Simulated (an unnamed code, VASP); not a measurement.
Li2S in VASP and in the unnamed code

File INCAR:

```
PREC = Accurate
ENCUT = 750
EDIFF = 1E-6
ISMEAR = 0
SIGMA = 0.1
LREAL = F
LASPH = T
NELM = 120
ALGO = Normal
ISIF = 2
LWAVE = F
LCHARG = T
GGA = CA
LELF = T
LVHAR = T
NBANDS = 13
GGA_COMPAT = F
```

The input KPOINTS:

```
regular mesh
0
Gamma
  6 6 6
```

Contents of POSCAR:

```
Li2S
1.0
    0.0000000000      2.8351678400      2.8351678400
    2.8351678400      0.0000000000      2.8351678400
    2.8351678400      2.8351678400      0.0000000000
Li S
2 1
Direct
    0.7500000000      0.7500000000      0.7500000000
    0.2500000000      0.2500000000      0.2500000000
    0.0000000000      0.0000000000      0.0000000000
```

Input for the unnamed code:

```yaml
crystal:
  lattice:
    - [0.0, 2.83516784, 2.83516784]
    - [2.83516784, 0.0, 2.83516784]
    - [2.83516784, 2.83516784, 0.0]
  atoms:
    - { symbol: Li, position: [0.75, 0.75, 0.75] }
    - { symbol: Li, position: [0.25, 0.25, 0.25] }
    - { symbol: S, position: [0.0, 0.0, 0.0] }
basis:
  ecutwfc: 420
kpoints:
  mp_grid: { grid: [6, 6, 6] }
hamiltonian:
  xc: lda
  pseudopotentials: { kind: paw, paw: { folder: soft_1 } }
scf:
  occupations: { method: gaussian, width: 0.1 }
output:
  forces: true
  stress: true
  eigenvalues: true
```

Alike in both runs: task single point; functional LDA; k mesh 6 × 6 × 6; occupations gaussian, width 0.1 eV; no spin polarisation.

```csv
,VASP,unnamed code
version,VASP 6.6.1,unnamed code
potentials or method,"VASP PAW LDA potentials, release 64 (Li_sv, S)","scalar-relativistic, plane waves, PAW"
plane-wave cutoff (eV),750,420
valence electrons in the cell,12,12
```

```tsv
	VASP	unnamed code	unnamed code less VASP
gap on the k mesh at the Fermi level (eV)	3.16	3.16	-0.001
least direct gap on the mesh (eV)	4.14	4.13	-0.011
pressure (GPa)	-2.4	-2.3	+0.07
```

The unnamed code warns that its potentials were made for another functional, while VASP's fit it. LDA's correlation is that of Perdew and Zunger in VASP and of Perdew and Wang (1992) in the unnamed code.

Run times:

- unnamed code: 0.73 s of wall time on 2 threads of an Intel Xeon Platinum 8259CL (Skylake/Cascade Lake), started by `dft run input.yaml --threads 2 --pin off --max-ram 5120MiB --backend cpu --events-out ev --progress --plain --runs-dir out`.

Each time is that of a single run on a shared host, so it is rough. A run may also have computed things that aren't shown. The unnamed code was a development build.
